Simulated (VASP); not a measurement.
# Ti2HgSb3 (P-4m2) in VASP: single point with r2SCAN

Aim: the single point of Ti2HgSb3 with r2SCAN.

Everything below comes from runs of VASP 6.6.1. Logs are shortened: lines on timing, memory, paths and dates and some standing lists are left out, and cuts for length are marked.

## Step 1: The cell of the first run

It takes space group P-4m2 (No. 115, tetragonal). Conventional cell: a = 4.068 Å, b = 4.068 Å, c = 8.961 Å, α = 90.00°, β = 90.00°, γ = 90.00°. Within 4.1 Å of Sb (site symmetry 2mm) lie 5 Ti at 3.02 to 3.10 Å and 10 Sb at 3.61 to 4.07 Å and 2 Hg at 3.95 Å. Sb (site symmetry -4m2) has 4 Hg at 2.88 Å and 4 Ti at 3.20 Å within 3.8 Å. Ti (site symmetry 2mm) has 7 Sb at 3.02 to 3.20 Å and 2 Hg at 3.20 Å and 4 Ti at 4.07 Å within 4.1 Å. Within 3.8 Å of Hg (site symmetry -4m2) lie 4 Sb at 2.88 Å and 4 Ti at 3.20 Å.

## Step 2: Single point, r2SCAN

Input file POSCAR:

```
Ti2HgSb3
1.0
    4.0676640000      0.0000000000      0.0000000000
    0.0000000000      4.0676640000      0.0000000000
    0.0000000000      0.0000000000      8.9614460000
Sb Ti Hg
3 2 1
Direct
    0.0000000000      0.5000000000      0.3784289480
    0.5000000000      0.0000000000      0.6215710520
    0.5000000000      0.5000000000      0.0000000000
    0.0000000000      0.5000000000      0.7246221762
    0.5000000000      0.0000000000      0.2753778238
    0.0000000000      0.0000000000      0.0000000000
```

Input file INCAR.step1:

```
SYSTEM = Ti2HgSb3
PREC = Accurate ; ENCUT = 520
ISMEAR = -1 ; SIGMA = 0.1
LREAL = .FALSE. ; LASPH = .TRUE.
NELM = 80 ; NBANDS = 34
GGA = PE ; ALGO = Normal
EDIFF = 1E-4 ; LWAVE = .TRUE.
LCHARG = .FALSE.
```

Input file INCAR.step2:

```
SYSTEM = Ti2HgSb3
PREC = Accurate ; ENCUT = 520
EDIFF = 1E-6 ; ISMEAR = -1
SIGMA = 0.1 ; LREAL = .FALSE.
LASPH = .TRUE. ; NELM = 80
ALGO = Normal ; ISIF = 2
LWAVE = .FALSE. ; LCHARG = .TRUE.
METAGGA = R2SCAN ; LMIXTAU = .TRUE.
LELF = .TRUE. ; LVHAR = .TRUE.
NBANDS = 34 ; ISTART = 1
```

Input file KPOINTS:

```
Automatic mesh
0
G
  8 8 4
  0 0 0
```

Potentials or basis: VASP PAW PBE potentials, release 64 (Sb, Ti_sv, Hg).

Launch:

```sh
$ cat potpaw_PBE.64/Sb/POTCAR potpaw_PBE.64/Ti_sv/POTCAR potpaw_PBE.64/Hg/POTCAR > POTCAR
$ cp INCAR.step1 INCAR
$ mpirun -np 1 vasp_std > vasp.out
$ cp INCAR.step2 INCAR
$ mpirun -np 1 vasp_std > vasp.out
```

OUTCAR:

```text
SYSTEM = Ti2HgSb3
   PREC = Accurate
   ENCUT = 520
   EDIFF = 1E-6
   ISMEAR = -1
   LREAL = .FALSE.
   LASPH = .TRUE.
   NELM = 80
   ISIF = 2
   METAGGA = R2SCAN
   ISTART = 1

 ion  position               nearest neighbor table
   1  0.000  0.500  0.378-   5 3.02   5 3.02   5 3.02   5 3.02   4 3.10   2 3.61   2 3.61   2 3.61
                             2 3.61
   2  0.500  0.000  0.622-   4 3.02   4 3.02   4 3.02   4 3.02   5 3.10   1 3.61   1 3.61   1 3.61
                             1 3.61
   3  0.500  0.500  0.000-   6 2.88   6 2.88   6 2.88   6 2.88   5 3.20   4 3.20   4 3.20   5 3.20

   4  0.000  0.500  0.725-   2 3.02   2 3.02   2 3.02   2 3.02   1 3.10   6 3.20   6 3.20   3 3.20
                             3 3.20
   5  0.500  0.000  0.275-   1 3.02   1 3.02   1 3.02   1 3.02   2 3.10   3 3.20   6 3.20   6 3.20
                             3 3.20
   6  0.000  0.000  0.000-   3 2.88   3 2.88   3 2.88   3 2.88   4 3.20   5 3.20   5 3.20   4 3.20

  LATTYP: Found a simple tetragonal cell.
 ALAT       =     4.0676640000
 C/A-ratio  =     2.2030939625

  Lattice vectors:

 A1 = (   4.0676640000,   0.0000000000,   0.0000000000)
 A2 = (   0.0000000000,   4.0676640000,   0.0000000000)
 A3 = (   0.0000000000,   0.0000000000,   8.9614460000)

Analysis of symmetry for initial positions (statically):
=====================================================================
 Subroutine PRICEL returns:
 Original cell was already a primitive cell.

 Routine SETGRP: Setting up the symmetry group for a
 simple tetragonal supercell.

 Subroutine GETGRP returns: Found  8 space group operations
 (whereof  8 operations were pure point group operations)
 out of a pool of 16 trial point group operations.

The static configuration has the point symmetry D_2d.

Analysis of symmetry for dynamics (positions and initial velocities):
=====================================================================
 Subroutine PRICEL returns:
 Original cell was already a primitive cell.

 Routine SETGRP: Setting up the symmetry group for a
 simple tetragonal supercell.

 Subroutine GETGRP returns: Found  8 space group operations
 (whereof  8 operations were pure point group operations)
 out of a pool of 16 trial point group operations.

The dynamic configuration has the point symmetry D_2d.

 Subroutine INISYM returns: Found  8 space group operations
 (whereof  8 operations are pure point group operations),
 and found     1 'primitive' translations

[... 104 lines left out ...]
   EDIFFG = 0.1E-04   stopping-criterion for IOM
   NSW    =      0    number of steps for IOM
   IBRION =     -1    ionic relax: 0-MD 1-quasi-New 2-CG
   NFREE  =      0    steps in history (QN), initial steepest desc. (CG)
   ISIF   =      2    stress and relaxation
   ISYM   =      2    0-nonsym 1-usesym 2-fastsym
   POTIM  = 0.5000    time-step for ionic-motion
   TEBEG  =    0.0;   TEEND  =   0.0 temperature during run
   PSTRESS=    0.0 pullay stress
   NELECT =      51.0000    total number of electrons
   NUPDOWN=      -1.0000    fix difference up-down
   EMIN   =  10.00;   EMAX   =-10.00  energy-range for DOS
   EFERMI =   0.00;   METHOD = LEGACY
   ISMEAR =    -1;   SIGMA  =   0.10  broadening in eV -4-tet -1-fermi 0-gaus
   EFERMI_NEDOS =   21; number of points for ismear=-14 and -15
   IALGO  =     38    algorithm
   IMIX   =      4    mixing-type and parameters
     AMIX     =   0.40;   BMIX     =  1.00
     AMIX_MAG =   1.60;   BMIX_MAG =  1.00
  volume/ion in A,a.u.               =      24.71       166.77
  Fermi-wavevector in a.u.,A,eV,Ry     =   1.147032  2.167576 17.900941  1.315682
  Thomas-Fermi vector in A             =   2.283714
   LORBIT       =      0    0 simple, 1 ext, 2 COOP (PROOUT), +10 PAW based schemes
   METAGGA = R2SCAN    functional components
   LHFCALC =     F    Hartree Fock is set to
   AEXX    =    0.0000 exact exchange contribution
   IVDW    =     0    specifies the selected vdW correction
   LEPSILON=     F    determine dielectric tensor
   LRPA    =     F    only Hartree local field effects (RPA)
 non-spin polarized calculation
  energy-cutoff  :      520.00
  volume of cell :      148.28
 maximum number of plane-waves:      4032
   NGX = 15   NGY = 15   NGZ = 33

 number of electron      50.9999996 magnetization

 Free energy of the ion-electron system (eV)
  ---------------------------------------------------
  ext. energy  EPLUGINS =         0.00000000
  ---------------------------------------------------
  free energy    TOTEN  =      -153.29655860 eV

  energy without entropy =     -153.14461369  energy(sigma->0) =     -153.22058614

 E-fermi :   6.6698     XC(G=0): -10.9544

 val. band max:        6.6688171932   @ k =   0.1250   0.0000   0.5000
 cond. band min:       6.6786603212   @ k =   0.3750   0.2500   0.5000
 fundamental gap:      0.0098431280
 Fermi energy:         6.6698301461

 k-point     1 :       0.0000    0.0000    0.0000
  band No.  band energies     occupation
      1     -53.3063      2.00000
      2     -53.3063      2.00000
      3     -28.5154      2.00000
      4     -28.5131      2.00000
      5     -28.4982      2.00000
      6     -28.4982      2.00000
[... 877 lines left out ...]
     33       9.0125      0.00000
     34       9.1567      0.00000

 [... further k-points ...]

------------------------ aborting loop because EDIFF is reached ----------------------------------------

  FORCE on cell =-STRESS in cart. coord.  units (eV):
  Direction    XX          YY          ZZ          XY          YZ          ZX
  --------------------------------------------------------------------------------------
  -------------------------------------------------------------------------------------
  Total       -6.8159747     -6.8159747     -9.3259974      0.0000000      0.0000000      0.0000000
  in kB      -73.6495874    -73.6495874   -100.7714802      0.0000000      0.0000000      0.0000000
  external PRESSURE =     -82.6902183 kB  Pullay stress =       0.0000000 kB

 VOLUME and BASIS-vectors are now :
 -----------------------------------------------------------------------------
  energy-cutoff  :      520.00
  volume of cell :      148.28
      direct lattice vectors                 reciprocal lattice vectors
     4.067664000  0.000000000  0.000000000     0.245841348  0.000000000  0.000000000
     0.000000000  4.067664000  0.000000000     0.000000000  0.245841348  0.000000000
     0.000000000  0.000000000  8.961446000     0.000000000  0.000000000  0.111589134

 POSITION                                       TOTAL-FORCE (eV/Angst)
 -----------------------------------------------------------------------------------
      0.00000      2.03383      3.39127         0.000000     -0.000000      0.004147
      2.03383      0.00000      5.57018         0.000000     -0.000000     -0.004147
      2.03383      2.03383      0.00000         0.000000      0.000000     -0.000000
      0.00000      2.03383      6.49366         0.000000     -0.000000     -0.000694
      2.03383      0.00000      2.46778         0.000000     -0.000000      0.000694
      0.00000      0.00000      0.00000        -0.000000     -0.000000     -0.000000
 -----------------------------------------------------------------------------------
    total drift:                                0.000000      0.000000      0.000000

  FREE ENERGIE OF THE ION-ELECTRON SYSTEM (eV)
  ---------------------------------------------------
  free  energy   TOTEN  =      -153.2965585966 eV

  energy  without entropy=     -153.1446136852  energy(sigma->0) =     -153.22058614
```

OUTCAR.step1:

```text
SYSTEM = Ti2HgSb3
   PREC = Accurate
   ENCUT = 520
   ISMEAR = -1
   LREAL = .FALSE.
   LASPH = .TRUE.
[... 1129 lines left out ...]
      0.00000      2.03383      6.49366         0.000000     -0.000000      0.083250
      2.03383      0.00000      2.46778        -0.000000      0.000000     -0.083250
      0.00000      0.00000      0.00000         0.000000     -0.000000      0.000000
 -----------------------------------------------------------------------------------
    total drift:                                0.000000      0.000000      0.000000

  FREE ENERGIE OF THE ION-ELECTRON SYSTEM (eV)
  ---------------------------------------------------
  free  energy   TOTEN  =       -29.0857101509 eV

  energy  without entropy=      -28.9251623744  energy(sigma->0) =      -29.00543626
```

OSZICAR.step1:

```text
N       E                     dE             d eps       ncg     rms          rms(c)
DAV:   1     0.515618897496E+03    0.51562E+03   -0.22867E+04  3060   0.145E+03
DAV:   2     0.233925293206E+02   -0.49223E+03   -0.47989E+03  3172   0.420E+02
DAV:   3    -0.288860970501E+02   -0.52279E+02   -0.51129E+02  4674   0.123E+02
DAV:   4    -0.338727999094E+02   -0.49867E+01   -0.49479E+01  4968   0.301E+01
DAV:   5    -0.342132502529E+02   -0.34045E+00   -0.34033E+00  4142   0.603E+00    0.152E+01
DAV:   6    -0.338487802507E+02    0.36447E+00   -0.80040E+01  4132   0.408E+01    0.191E+01
DAV:   7    -0.295585473190E+02    0.42902E+01   -0.49163E+01  3960   0.346E+01    0.884E+00
DAV:   8    -0.293644342193E+02    0.19411E+00   -0.16659E+00  3928   0.600E+00    0.530E+00
DAV:   9    -0.290938358082E+02    0.27060E+00   -0.11465E+00  4302   0.497E+00    0.190E+00
DAV:  10    -0.290970667532E+02   -0.32309E-02   -0.15671E-01  4566   0.197E+00    0.108E+00
DAV:  11    -0.290858576266E+02    0.11209E-01   -0.39029E-02  3970   0.108E+00    0.422E-01
DAV:  12    -0.290857132166E+02    0.14441E-03   -0.25944E-03  4462   0.275E-01    0.127E-01
DAV:  13    -0.290857101509E+02    0.30657E-05   -0.40895E-05  2010   0.364E-02
   1 F= -.29085710E+02 E0= -.29005436E+02  d E =-.160548E+00
```

It took 14 min on 1 thread of AMD EPYC (Zen 3), shared host; peak memory 0.38 GiB.

Results:

| Item | Value |
| --- | --- |
| Free energy | -153.2966 eV |
| Pressure | -8.3 GPa |
| Largest force | 0.004 eV/Å |
| Band gap on the k mesh | zero (an odd number of electrons rules out a gap without spin polarisation) |

Forces on the atoms (eV/Å):
```
Sb   0.000  0.000  0.004
Sb   0.000  0.000 -0.004
Sb   0.000  0.000  0.000
Ti   0.000  0.000 -0.001
Ti   0.000  0.000  0.001
Hg   0.000  0.000  0.000
```

Stress tensor (GPa, compression positive):
```
 -7.36   0.00   0.00
  0.00  -7.36   0.00
  0.00   0.00 -10.08
```

Levels at points of the mesh, in eV from the Fermi level:
```tsv
k point	band 21	band 22	band 23	band 24	band 25	band 26	band 27	band 28	band 29	band 30
(0.00, 0.00, 0.00)	-1.63	-1.39	-1.39	-0.50	0.44	0.44	0.60	0.62	0.64	0.72
(0.50, 0.00, 0.00)	-1.30	-1.26	-1.07	-0.84	0.23	0.24	0.58	1.07	1.20	1.49
(0.50, 0.50, 0.00)	-3.80	-2.72	-1.87	-1.87	-1.85	-1.13	-0.14	1.28	1.28	1.38
(0.00, 0.00, 0.50)	-1.58	-1.38	-1.38	-0.49	-0.37	0.56	0.56	0.59	0.63	0.86
(0.50, 0.00, 0.50)	-1.84	-1.32	-1.29	-0.40	-0.03	0.34	0.67	1.23	1.24	1.61
(0.50, 0.50, 0.50)	-4.07	-2.14	-1.59	-1.48	-1.46	-1.46	-0.29	1.17	1.17	1.34
```

Caveat: the cell stands under tension; the PAW data sets were made with another functional, which shifts forces and pressure a little; spin-orbit coupling is left out, which moves the levels of the heavy elements; an odd number of electrons without spin polarisation forces a metal; a magnetic or distorted state may lie lower.
